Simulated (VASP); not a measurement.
# Cd (Pm-3m) in VASP: single point with LDA

Aim: the single point of Cd with LDA.

All numbers are computed with VASP 6.6.1; they aren't measurements. Logs are shortened: lines on timing, memory, paths and dates and some standing lists are left out, and cuts for length are marked.

### Step 1. The cell of the first run

It takes space group Pm-3m (No. 221, cubic). The conventional cell has a = 2.795 Å, b = 2.795 Å, c = 2.795 Å, α = 90.00°, β = 90.00°, γ = 90.00°. Cd (site symmetry m-3m) has 6 Cd at 2.79 Å within 3.7 Å.

This isn't the form of Cd at room conditions, which is hcp.

### Step 2. Single point, LDA

The input, INCAR:

```
PREC = Accurate
ENCUT = 520
EDIFF = 1E-7
ISMEAR = 0
SIGMA = 0.15
LREAL = False
LASPH = True
NELM = 60
ALGO = Normal
ISIF = 2
LWAVE = False
LCHARG = True
GGA = CA
LELF = True
LVHAR = True
NBANDS = 12
```

The input, KPOINTS:

```
Automatic mesh
0
Gamma
  20 20 20
```

The input, POSCAR:

```
Cd
1.0
   -0.9315645206      1.8631290412      1.8631290412
    1.8631290412     -0.9315645206      1.8631290412
    1.8631290412      1.8631290412     -0.9315645206
Cd
1
Direct
    0.0000000000      0.0000000000      0.0000000000
```

Potentials or basis: VASP PAW LDA potentials, release 64 (Cd).

Started as:

```console
> cat potpaw_LDA.64/Cd/POTCAR > POTCAR
> mpirun -np 1 vasp_std > vasp.out
```

OUTCAR:

```text
PREC = Accurate
   ENCUT = 520
   EDIFF = 1E-7
   ISMEAR = 0
   LREAL = False
   LASPH = True
   NELM = 60
   ISIF = 2
   GGA = CA

 ion  position               nearest neighbor table
   1  0.000  0.000  0.000-

  LATTYP: Found a simple cubic cell.
 ALAT       =     2.7946935618

  Lattice vectors:

 A1 = (  -0.9315645206,   1.8631290412,   1.8631290412)
 A2 = (   1.8631290412,  -0.9315645206,   1.8631290412)
 A3 = (   1.8631290412,   1.8631290412,  -0.9315645206)

Analysis of symmetry for initial positions (statically):
=====================================================================
 Subroutine PRICEL returns:
 Original cell was already a primitive cell.

 Routine SETGRP: Setting up the symmetry group for a
 simple cubic supercell.

 Subroutine GETGRP returns: Found 48 space group operations
 (whereof 48 operations were pure point group operations)
 out of a pool of 48 trial point group operations.

The static configuration has the point symmetry O_h .

Analysis of symmetry for dynamics (positions and initial velocities):
=====================================================================
 Subroutine PRICEL returns:
 Original cell was already a primitive cell.

 Routine SETGRP: Setting up the symmetry group for a
 simple cubic supercell.

 Subroutine GETGRP returns: Found 48 space group operations
 (whereof 48 operations were pure point group operations)
 out of a pool of 48 trial point group operations.

The dynamic configuration has the point symmetry O_h .

 Subroutine INISYM returns: Found 48 space group operations
 (whereof 48 operations are pure point group operations),
 and found     1 'primitive' translations

----------------------------------------------------------------------------------------

                                     Primitive cell

  volume of cell :      21.8274

  direct lattice vectors                    reciprocal lattice vectors
    -0.931564521  1.863129041  1.863129041    -0.119273661  0.238547323  0.238547323
     1.863129041 -0.931564521  1.863129041     0.238547323 -0.119273661  0.238547323
     1.863129041  1.863129041 -0.931564521     0.238547323  0.238547323 -0.119273661

  length of vectors
     2.794693562  2.794693562  2.794693562     0.357820984  0.357820984  0.357820984

  position of ions in fractional coordinates (direct lattice)
     0.000000000  0.000000000  0.000000000

  ion indices of the primitive-cell ions
   primitive index   ion index
[... 80 lines left out ...]
   ISYM   =      2    0-nonsym 1-usesym 2-fastsym
   POTIM  = 0.5000    time-step for ionic-motion
   TEBEG  =    0.0;   TEEND  =   0.0 temperature during run
   PSTRESS=    0.0 pullay stress
   NELECT =      12.0000    total number of electrons
   NUPDOWN=      -1.0000    fix difference up-down
   EMIN   =  10.00;   EMAX   =-10.00  energy-range for DOS
   EFERMI =   0.00;   METHOD = LEGACY
   ISMEAR =     0;   SIGMA  =   0.15  broadening in eV -4-tet -1-fermi 0-gaus
   EFERMI_NEDOS =   21; number of points for ismear=-14 and -15
   IALGO  =     38    algorithm
   IMIX   =      4    mixing-type and parameters
     AMIX     =   0.40;   BMIX     =  1.00
     AMIX_MAG =   1.60;   BMIX_MAG =  1.00
  volume/ion in A,a.u.               =      21.83       147.30
  Fermi-wavevector in a.u.,A,eV,Ry     =   1.341120  2.534350 24.471486  1.798604
  Thomas-Fermi vector in A             =   2.469379
   LORBIT       =      0    0 simple, 1 ext, 2 COOP (PROOUT), +10 PAW based schemes
   GGA     = CA    functional components
   LHFCALC =     F    Hartree Fock is set to
   AEXX    =    0.0000 exact exchange contribution
   IVDW    =     0    specifies the selected vdW correction
   LEPSILON=     F    determine dielectric tensor
   LRPA    =     F    only Hartree local field effects (RPA)
 non-spin polarized calculation
 Gauss-broadening in eV      SIGMA  =   0.15
  energy-cutoff  :      520.00
  volume of cell :       21.83
 maximum number of plane-waves:       624
 NGX is ok and might be reduce to    24

 number of electron      12.0000004 magnetization

 Free energy of the ion-electron system (eV)
  ---------------------------------------------------
  ext. energy  EPLUGINS =         0.00000000
  ---------------------------------------------------
  free energy    TOTEN  =        -1.30982011 eV

  energy without entropy =       -1.30547366  energy(sigma->0) =       -1.30764688

 E-fermi :   2.4903     XC(G=0): -11.2306

 val. band max:        2.4892430155   @ k =   0.5000   0.3500   0.2000
 cond. band min:       2.4961724907   @ k =   0.5000   0.3500   0.0500
 fundamental gap:      0.0069294751
 Fermi energy:         2.4902754352

 k-point     1 :       0.0000    0.0000    0.0000
  band No.  band energies     occupation
      1      -7.7104      2.00000
      2      -7.7104      2.00000
      3      -6.2943      2.00000
      4      -5.6849      2.00000
      5      -5.6849      2.00000
      6      -5.6849      2.00000
      7      13.4683      0.00000
      8      13.4683      0.00000
      9      13.4683      0.00000
     10      17.6185      0.00000
     11      17.6185      0.00000
     12      18.7467      0.00000
[... 331 lines left out ...]
 k-point    24 :       0.2000    0.1000    0.0000
  band No.  band energies     occupation
      1      -7.5769      2.00000
      2      -7.2910      2.00000
      3      -6.0414      2.00000
      4      -5.8992      2.00000
      5      -5.7257      2.00000
      6      -5.1080      2.00000
      7       8.4125      0.00000
      8      12.3193      0.00000
      9      14.8499      0.00000
     10      18.1285      0.00000
     11      20.5244      0.00000
     12      23.7044      0.00000

 [... further k-points ...]

------------------------ aborting loop because EDIFF is reached ----------------------------------------

  FORCE on cell =-STRESS in cart. coord.  units (eV):
  Direction    XX          YY          ZZ          XY          YZ          ZX
  --------------------------------------------------------------------------------------
  -------------------------------------------------------------------------------------
  Total        0.6324400      0.6324400      0.6324400      0.0000000     -0.0000000     -0.0000000
  in kB       46.4223723     46.4223723     46.4223723      0.0000000     -0.0000000     -0.0000000
  external PRESSURE =      46.4223723 kB  Pullay stress =       0.0000000 kB

 VOLUME and BASIS-vectors are now :
 -----------------------------------------------------------------------------
  energy-cutoff  :      520.00
  volume of cell :       21.83
      direct lattice vectors                 reciprocal lattice vectors
    -0.931564521  1.863129041  1.863129041    -0.119273661  0.238547323  0.238547323
     1.863129041 -0.931564521  1.863129041     0.238547323 -0.119273661  0.238547323
     1.863129041  1.863129041 -0.931564521     0.238547323  0.238547323 -0.119273661

 POSITION                                       TOTAL-FORCE (eV/Angst)
 -----------------------------------------------------------------------------------
      0.00000      0.00000      0.00000        -0.000000      0.000000      0.000000
 -----------------------------------------------------------------------------------
    total drift:                                0.000000      0.000000      0.000000

  FREE ENERGIE OF THE ION-ELECTRON SYSTEM (eV)
  ---------------------------------------------------
  free  energy   TOTEN  =        -1.3098201061 eV

  energy  without entropy=       -1.3054736562  energy(sigma->0) =       -1.30764688
```

stdout:

```text
POSCAR found type information on POSCAR Cd
 POSCAR found :  1 types and       1 ions
 scaLAPACK will be used
 LDA part: xc-table for (Slater(with rela. corr.)+CA(PZ))
 , standard interpolation
 POSCAR, INCAR and KPOINTS ok, starting setup
 FFT: planning ... GRIDC
 FFT: planning ... GRID_SOFT
 FFT: planning ... GRID
 WAVECAR not read
 entering main loop
```

Run time: 35 s. Hardware: 1 thread of Intel Xeon Platinum 8375C at 2.90GHz (Ice Lake), shared host; peak memory 0.18 GiB.

Results:

```yaml
Free_energy: -1.3098 eV
Pressure: 4.6 GPa
Band_gap_on_the_k_mesh: zero (bands 6 and 7 overlap by 7.63 eV)
```

Levels at points of the mesh, in eV from the Fermi level:
```csv
k point,band 4,band 5,band 6,band 7,band 8,band 9
"(0.00, 0.00, 0.00)",-8.18,-8.18,-8.18,10.98,10.98,10.98
"(0.50, 0.00, 0.00)",-8.79,-8.12,-2.82,-2.57,15.55,15.62
"(0.50, 0.50, 0.00)",-8.69,-7.65,1.05,1.05,2.86,6.29
"(0.50, 0.50, 0.50)",-7.61,-7.61,5.06,5.06,5.06,8.70
```

Caveat: the cell stands under pressure.
